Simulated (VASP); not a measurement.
# MoS2 (R3m) in VASP: further runs

Runs on MoS2. Level: PBE. Tasks: single point.

All numbers are computed with VASP 6.6.1; they aren't measurements. Logs are shortened: lines on timing, memory, paths and dates and some standing lists are left out, and cuts for length are marked.

### Step 1. The cell of the first run

It takes space group R3m (No. 160, trigonal). Conventional cell: a = 3.175 Å, b = 3.175 Å, c = 18.582 Å, α = 90.00°, β = 90.00°, γ = 120.00°. Within 3.2 Å of Mo (site symmetry 3m) lie 6 S at 2.40 Å and 6 Mo at 3.18 Å. S (site symmetry 3m) has 3 Mo at 2.40 Å and 7 S at 3.11 to 3.18 Å within 3.2 Å. S (site symmetry 3m) has 3 Mo at 2.40 Å and 7 S at 3.11 to 3.18 Å within 3.2 Å.

### Step 2. Single point, PBE

INCAR

```
SYSTEM = MoS2
  PREC = Accurate
  ENCUT = 500
  EDIFF = 1E-6
  ISMEAR = 0
  SIGMA = 0.01
  LREAL = .False.
  LASPH = .True.
  NELM = 120
  ALGO = Normal
  ISIF = 2
  LWAVE = .False.
  LCHARG = .False.
  GGA = PE
  NBANDS = 20
  GGA_COMPAT = .False.
```

KPOINTS

```
regular mesh
0
Gamma
  6 6 6
  0 0 0
```

POSCAR

```
MoS2
1.0
    1.5875903435      0.9165957122      6.1939280070
   -1.5875903435      0.9165957122      6.1939280070
    0.0000000000     -1.8331914244      6.1939280070
Mo S
1 2
Direct
    0.0000965174      0.0000965174      0.0000965174
    0.2497906771      0.2497906771      0.2497906771
    0.4171128055      0.4171128055      0.4171128055
```

Potentials or basis: VASP PAW PBE potentials, release 64 (Mo_sv, S).

Launch:

```console
$ cat potpaw_PBE.64/Mo_sv/POTCAR potpaw_PBE.64/S/POTCAR > POTCAR
$ mpirun -np 1 vasp_std > vasp.out
```

OUTCAR:

```text
SYSTEM = MoS2
   PREC = Accurate
   ENCUT = 500
   EDIFF = 1E-6
   ISMEAR = 0
   LREAL = .False.
   LASPH = .True.
   NELM = 120
   ISIF = 2
   GGA = PE

 ion  position               nearest neighbor table
   1  0.000  0.000  0.000-   2 2.40   2 2.40   2 2.40   3 2.40   3 2.40   3 2.40
   2  0.250  0.250  0.250-   1 2.40   1 2.40   1 2.40
   3  0.417  0.417  0.417-   1 2.40   1 2.40   1 2.40

  LATTYP: Found a trigonal (rhomboedric) cell.
 ALAT       =     6.4595150711
 COS(alpha) =     0.8791888381

  Lattice vectors:

 A1 = (   1.5875903435,   0.9165957122,   6.1939280070)
 A2 = (  -1.5875903435,   0.9165957122,   6.1939280070)
 A3 = (   0.0000000000,  -1.8331914244,   6.1939280070)

Analysis of symmetry for initial positions (statically):
=====================================================================
 Subroutine PRICEL returns:
 Original cell was already a primitive cell.

 Routine SETGRP: Setting up the symmetry group for a
 trigonal (rhombohedral) supercell.

 Subroutine GETGRP returns: Found  6 space group operations
 (whereof  6 operations were pure point group operations)
 out of a pool of 12 trial point group operations.

The static configuration has the point symmetry C_3v.

Analysis of symmetry for dynamics (positions and initial velocities):
=====================================================================
 Subroutine PRICEL returns:
 Original cell was already a primitive cell.

 Routine SETGRP: Setting up the symmetry group for a
 trigonal (rhombohedral) supercell.

 Subroutine GETGRP returns: Found  6 space group operations
 (whereof  6 operations were pure point group operations)
 out of a pool of 12 trial point group operations.

The dynamic configuration has the point symmetry C_3v.

 Subroutine INISYM returns: Found  6 space group operations
 (whereof  6 operations are pure point group operations),
 and found     1 'primitive' translations

----------------------------------------------------------------------------------------

                                     Primitive cell

  volume of cell :      54.0796

  direct lattice vectors                    reciprocal lattice vectors
     1.587590344  0.916595712  6.193928007     0.314942707  0.181832257  0.053816146
    -1.587590344  0.916595712  6.193928007    -0.314942707  0.181832257  0.053816146
     0.000000000 -1.833191424  6.193928007     0.000000000 -0.363664513  0.053816146

  length of vectors
     6.459515071  6.459515071  6.459515071     0.367624884  0.367624884  0.367624884

  position of ions in fractional coordinates (direct lattice)
     0.000096517  0.000096517  0.000096517
     0.249790677  0.249790677  0.249790677
     0.417112805  0.417112805  0.417112805

  ion indices of the primitive-cell ions
   primitive index   ion index
                 1           1
                 2           2
                 3           3

----------------------------------------------------------------------------------------

 KPOINTS: regular mesh

Automatic generation of k-mesh.
 Grid dimensions read from file:
 generate k-points for:    6    6    6

 Generating k-lattice:

  Cartesian coordinates                     Fractional coordinates (reciprocal lattice)
     0.052490451  0.030305376  0.008969358     0.166666667  0.000000000  0.000000000
    -0.052490451  0.030305376  0.008969358     0.000000000  0.166666667  0.000000000
     0.000000000 -0.060610752  0.008969358     0.000000000  0.000000000  0.166666667

  Length of vectors
     0.061270814  0.061270814  0.061270814

  Shift w.r.t. Gamma in fractional coordinates (k-lattice)
     0.000000000  0.000000000  0.000000000

 Subroutine IBZKPT returns following result:
 ===========================================

 Found     32 irreducible k-points:

 Following reciprocal coordinates:
            Coordinates               Weight
  0.000000  0.000000  0.000000      1.000000
  0.166667  0.000000  0.000000      6.000000
  0.333333 -0.000000 -0.000000      6.000000
  0.500000  0.000000 -0.000000      3.000000
  0.166667  0.166667  0.000000      6.000000
  0.333333  0.166667 -0.000000     12.000000
[... 16 lines left out ...]
  0.500000  0.500000  0.166667      6.000000
 -0.333333  0.500000  0.166667     12.000000
 [... further k-points ...]
   k-points           NKPTS =     32   k-points in BZ     NKDIM =     32   number of bands    NBANDS=     20
   number of dos      NEDOS =    301   number of ions     NIONS =      3
   total plane-waves  NPLWV = 110592
   dimension x,y,z NGX =    48 NGY =   48 NGZ =   48
   dimension x,y,z NGXF=    96 NGYF=   96 NGZF=   96
   ions per type =               1   2
   NGX,Y,Z   is equivalent  to a cutoff of  12.35, 12.35, 12.35 a.u.
   NGXF,Y,Z  is equivalent  to a cutoff of  24.71, 24.71, 24.71 a.u.
 SYSTEM =  MoS2
   PREC   = accura    normal or accurate (medium, high low for compatibility)
   ISTART =      0    job   : 0-new  1-cont  2-samecut
   ICHARG =      2    charge: 1-file 2-atom 10-const
   ISPIN  =      1    spin polarized calculation?
   LNONCOLLINEAR =      F non collinear calculations
   LSORBIT =      F    spin-orbit coupling
   LASPH  =      T    aspherical Exc in radial PAW
   ENCUT  =  500.0 eV  36.75 Ry    6.06 a.u.  11.78 11.78 11.78*2*pi/ulx,y,z
   NELM   =    120;   NELMIN=  2; NELMDL= -5     # of ELM steps
   EDIFF  = 0.1E-05   stopping-criterion for ELM
   LREAL  =      F    real-space projection
   EDIFFG = 0.1E-04   stopping-criterion for IOM
   NSW    =      0    number of steps for IOM
   IBRION =     -1    ionic relax: 0-MD 1-quasi-New 2-CG
   NFREE  =      0    steps in history (QN), initial steepest desc. (CG)
   ISIF   =      2    stress and relaxation
   ISYM   =      2    0-nonsym 1-usesym 2-fastsym
   POTIM  = 0.5000    time-step for ionic-motion
   TEBEG  =    0.0;   TEEND  =   0.0 temperature during run
   PSTRESS=    0.0 pullay stress
   NELECT =      26.0000    total number of electrons
   NUPDOWN=      -1.0000    fix difference up-down
   EMIN   =  10.00;   EMAX   =-10.00  energy-range for DOS
   EFERMI =   0.00;   METHOD = LEGACY
   ISMEAR =     0;   SIGMA  =   0.01  broadening in eV -4-tet -1-fermi 0-gaus
   EFERMI_NEDOS =   21; number of points for ismear=-14 and -15
   IALGO  =     38    algorithm
   IMIX   =      4    mixing-type and parameters
     AMIX     =   0.40;   BMIX     =  1.00
     AMIX_MAG =   1.60;   BMIX_MAG =  1.00
  volume/ion in A,a.u.               =      18.03       121.65
  Fermi-wavevector in a.u.,A,eV,Ry     =   1.282492  2.423559 22.378674  1.644786
  Thomas-Fermi vector in A             =   2.414800
   LORBIT       =      0    0 simple, 1 ext, 2 COOP (PROOUT), +10 PAW based schemes
   GGA     = PE    functional components
   LHFCALC =     F    Hartree Fock is set to
   AEXX    =    0.0000 exact exchange contribution
   IVDW    =     0    specifies the selected vdW correction
   LEPSILON=     F    determine dielectric tensor
   LRPA    =     F    only Hartree local field effects (RPA)
 non-spin polarized calculation
 Gauss-broadening in eV      SIGMA  =   0.01
  energy-cutoff  :      500.00
  volume of cell :       54.08
 maximum number of plane-waves:      1384
   NGX = 23   NGY = 23   NGZ = 23

 number of electron      25.9999998 magnetization

 Free energy of the ion-electron system (eV)
  ---------------------------------------------------
  ext. energy  EPLUGINS =         0.00000000
  ---------------------------------------------------
  free energy    TOTEN  =       -21.81286093 eV

  energy without entropy =      -21.81286093  energy(sigma->0) =      -21.81286093

 E-fermi :   7.6314     XC(G=0): -10.7471

 val. band max:        7.3988632697   @ k =   0.5000   0.5000   0.5000
 cond. band min:       8.3676091914   @ k =  -0.1667   0.1667   0.0000
 fundamental gap:      0.9687459217
 Fermi energy:         7.6314308497

 k-point     1 :       0.0000    0.0000    0.0000
  band No.  band energies     occupation
      1     -54.1368      2.00000
      2     -28.2885      2.00000
      3     -28.0723      2.00000
      4     -28.0723      2.00000
      5      -7.5591      2.00000
      6      -5.9111      2.00000
[... 12 lines left out ...]
     19      15.5266      0.00000
     20      15.8816      0.00000

 k-point     2 :       0.1667    0.0000    0.0000
  band No.  band energies     occupation
      1     -54.1271      2.00000
      2     -28.2693      2.00000
      3     -28.1699      2.00000
      4     -28.0945      2.00000
      5      -7.1513      2.00000
      6      -5.7816      2.00000
[... 12 lines left out ...]
     19      16.0246      0.00000
     20      16.5694      0.00000

 k-point     3 :       0.3333   -0.0000   -0.0000
  band No.  band energies     occupation
      1     -54.1077      2.00000
      2     -28.3607      2.00000
      3     -28.2306      2.00000
      4     -28.1387      2.00000
      5      -6.1937      2.00000
      6      -5.4835      2.00000
[... 12 lines left out ...]
     19      14.8218      0.00000
     20      15.2216      0.00000

 k-point     4 :       0.5000    0.0000   -0.0000
  band No.  band energies     occupation
      1     -54.0980      2.00000
      2     -28.4541      2.00000
      3     -28.2112      2.00000
      4     -28.1607      2.00000
      5      -5.5882      2.00000
      6      -5.3148      2.00000
[... 12 lines left out ...]
     19      14.2553      0.00000
     20      14.8014      0.00000

 k-point     5 :       0.1667    0.1667    0.0000
  band No.  band energies     occupation
      1     -54.1271      2.00000
      2     -28.2693      2.00000
      3     -28.1699      2.00000
      4     -28.0945      2.00000
      5      -7.1349      2.00000
      6      -5.8095      2.00000
[... 12 lines left out ...]
     19      16.0888      0.00000
     20      16.4726      0.00000

 k-point     6 :       0.3333    0.1667   -0.0000
  band No.  band energies     occupation
      1     -54.1126      2.00000
      2     -28.2956      2.00000
      3     -28.2403      2.00000
      4     -28.1462      2.00000
      5      -6.4326      2.00000
      6      -5.5982      2.00000
[... 12 lines left out ...]
     19      15.8420      0.00000
     20      16.4501      0.00000

 k-point     7 :       0.5000    0.1667    0.0000
  band No.  band energies     occupation
      1     -54.0980      2.00000
      2     -28.4065      2.00000
      3     -28.2112      2.00000
      4     -28.2102      2.00000
      5      -5.5972      2.00000
      6      -5.3123      2.00000
[... 12 lines left out ...]
     19      15.5879      0.00000
     20      15.9982      0.00000
[... 277 lines left out ...]
 k-point    20 :       0.5000    0.3333    0.1667
  band No.  band energies     occupation
      1     -54.1126      2.00000
      2     -28.2956      2.00000
      3     -28.2404      2.00000
      4     -28.1462      2.00000
      5      -6.3343      2.00000
      6      -5.7278      2.00000
[... 12 lines left out ...]
     19      16.0373      0.00000
     20      16.6237      0.00000

 k-point    21 :      -0.3333    0.3333    0.1667
  band No.  band energies     occupation
      1     -54.0980      2.00000
      2     -28.4065      2.00000
      3     -28.2112      2.00000
      4     -28.2102      2.00000
      5      -5.5450      2.00000
      6      -5.3706      2.00000
[... 12 lines left out ...]
     19      15.8396      0.00000
     20      16.0703      0.00000

 k-point    22 :      -0.1667    0.3333    0.1667
  band No.  band energies     occupation
      1     -54.0980      2.00000
      2     -28.4065      2.00000
      3     -28.2112      2.00000
      4     -28.2102      2.00000
      5      -5.6060      2.00000
      6      -5.3047      2.00000
[... 12 lines left out ...]
     19      15.5043      0.00000
     20      16.0779      0.00000

 k-point    23 :       0.5000    0.5000    0.1667
  band No.  band energies     occupation
      1     -54.1077      2.00000
      2     -28.3607      2.00000
      3     -28.2307      2.00000
      4     -28.1387      2.00000
      5      -6.0478      2.00000
      6      -5.6654      2.00000
[... 12 lines left out ...]
     19      15.0658      0.00000
     20      15.9990      0.00000

 k-point    24 :      -0.3333    0.5000    0.1667
  band No.  band energies     occupation
      1     -54.0980      2.00000
      2     -28.4065      2.00000
      3     -28.2113      2.00000
      4     -28.2102      2.00000
      5      -5.5096      2.00000
      6      -5.4096      2.00000
[... 12 lines left out ...]
     19      15.5691      0.00000
     20      15.9409      0.00000

 [... further k-points ...]

------------------------ aborting loop because EDIFF is reached ----------------------------------------

  FORCE on cell =-STRESS in cart. coord.  units (eV):
  Direction    XX          YY          ZZ          XY          YZ          ZX
  --------------------------------------------------------------------------------------
  -------------------------------------------------------------------------------------
  Total        0.6112412      0.6112412      1.0692200      0.0000000      0.0000000      0.0000000
  in kB       18.1087928     18.1087928     31.6769945      0.0000000      0.0000000      0.0000000
  external PRESSURE =      22.6315267 kB  Pullay stress =       0.0000000 kB

 VOLUME and BASIS-vectors are now :
 -----------------------------------------------------------------------------
  energy-cutoff  :      500.00
  volume of cell :       54.08
      direct lattice vectors                 reciprocal lattice vectors
     1.587590344  0.916595712  6.193928007     0.314942707  0.181832257  0.053816146
    -1.587590344  0.916595712  6.193928007    -0.314942707  0.181832257  0.053816146
     0.000000000 -1.833191424  6.193928007     0.000000000 -0.363664513  0.053816146

 POSITION                                       TOTAL-FORCE (eV/Angst)
 -----------------------------------------------------------------------------------
      0.00000      0.00000      0.00179         0.000000      0.000000      0.001380
      0.00000      0.00000      4.64156         0.000000     -0.000000     -0.102821
      0.00000      0.00000      7.75070         0.000000      0.000000      0.101441
 -----------------------------------------------------------------------------------
    total drift:                                0.000000      0.000000      0.000005

  FREE ENERGIE OF THE ION-ELECTRON SYSTEM (eV)
  ---------------------------------------------------
  free  energy   TOTEN  =       -21.8128609338 eV

  energy  without entropy=      -21.8128609338  energy(sigma->0) =      -21.81286093
```

Wall time 79 s (1 thread of Intel Xeon (Emerald Rapids), shared host); peak memory 0.31 GiB.

Results:

| Item | Value |
| --- | --- |
| Free energy | -21.8129 eV |
| Pressure | 2.3 GPa |
| Largest force | 0.103 eV/Å |
| Band gap on the k mesh | 0.97 eV (least direct gap 1.69 eV) |

Forces on the atoms (eV/Å):
```
Mo   0.000  0.000  0.001
S    0.000  0.000 -0.103
S    0.000  0.000  0.101
```

Stress tensor (GPa, compression positive):
```
1.81 0.00 0.00
0.00 1.81 0.00
0.00 0.00 3.17
```

Levels at points of the mesh, in eV from the valence-band top:
```csv
k point,band 9,band 10,band 11,band 12,band 13,band 14,band 15,band 16,band 17,band 18
"(0.00, 0.00, 0.00)",-3.33,-2.23,-2.23,-1.25,-1.12,2.04,2.04,2.41,2.41,5.49
"(0.50, 0.00, 0.00)",-4.94,-3.93,-2.33,-1.60,-1.42,1.60,2.02,3.46,3.47,5.30
"(0.50, 0.50, 0.00)",-4.66,-3.86,-2.87,-1.78,-1.26,1.56,2.14,3.02,3.86,6.02
"(0.50, 0.50, 0.50)",-3.35,-3.35,-2.21,-2.21,0.00,2.13,2.13,2.29,2.29,5.62
```

A k mesh can miss the band edges. A hybrid or GW would open this gap; PBE tends to underestimate it.

### Step 3. Single point, PBE

INCAR

```
SYSTEM = MoS2
ALGO     = Normal         ! electronic algorithm
EDIFF    = 1E-6           ! SCF threshold, eV
ENCUT    = 500            ! plane-wave cutoff, eV
GGA      = PE             ! functional
GGA_COMPAT= .FALSE.      
ISIF     = 2              ! what is computed and relaxed
ISMEAR   = 0              ! smearing method
LASPH    = .TRUE.         ! aspherical terms in the spheres
LCHARG   = .FALSE.        ! write CHGCAR
LREAL    = .FALSE.        ! projectors in reciprocal space
LWAVE    = .FALSE.        ! write WAVECAR
NBANDS   = 20             ! bands
NELM     = 120            ! most SCF steps
PREC     = Accurate       ! precision mode
SIGMA    = 0.01           ! smearing width, eV
```

KPOINTS

```
k-points
0
G
  8 8 8
  0 0 0
```

POSCAR is that of step 2.

Potentials or basis: VASP PAW PBE potentials, release 64 (Mo_sv, S).

Launch:

```console
$ cat potpaw_PBE.64/Mo_sv/POTCAR potpaw_PBE.64/S/POTCAR > POTCAR
$ mpirun -np 1 vasp_std > vasp.out
```

Wall time 2.8 min (1 thread of Intel Xeon 8481C, shared host); peak memory 0.34 GiB.

Results (log left out):

```
Free energy            : -21.8131 eV
Pressure               : 2.3 GPa
Largest force          : 0.098 eV/Å
Band gap on the k mesh : 1.06 eV (least direct gap 1.99 eV)
```

Forces on the atoms (eV/Å):
```
Mo   0.000  0.000  0.002
S    0.000  0.000 -0.098
S    0.000  0.000  0.097
```

Stress tensor (GPa, compression positive):
```
1.83 0.00 0.00
0.00 1.83 0.00
0.00 0.00 3.15
```

Levels at points of the mesh, in eV from the valence-band top:
| k point | band 10 | band 11 | band 12 | band 13 | band 14 | band 15 | band 16 | band 17 |
| --- | --- | --- | --- | --- | --- | --- | --- | --- |
| (0.00, 0.00, 0.00) | -2.24 | -2.24 | -1.25 | -1.12 | 2.04 | 2.04 | 2.41 | 2.41 |
| (0.50, 0.00, 0.00) | -3.93 | -2.33 | -1.60 | -1.42 | 1.60 | 2.02 | 3.46 | 3.47 |
| (0.50, 0.50, 0.00) | -3.86 | -2.87 | -1.78 | -1.26 | 1.56 | 2.14 | 3.02 | 3.86 |
| (0.50, 0.50, 0.50) | -3.35 | -2.21 | -2.21 | 0.00 | 2.13 | 2.13 | 2.29 | 2.29 |
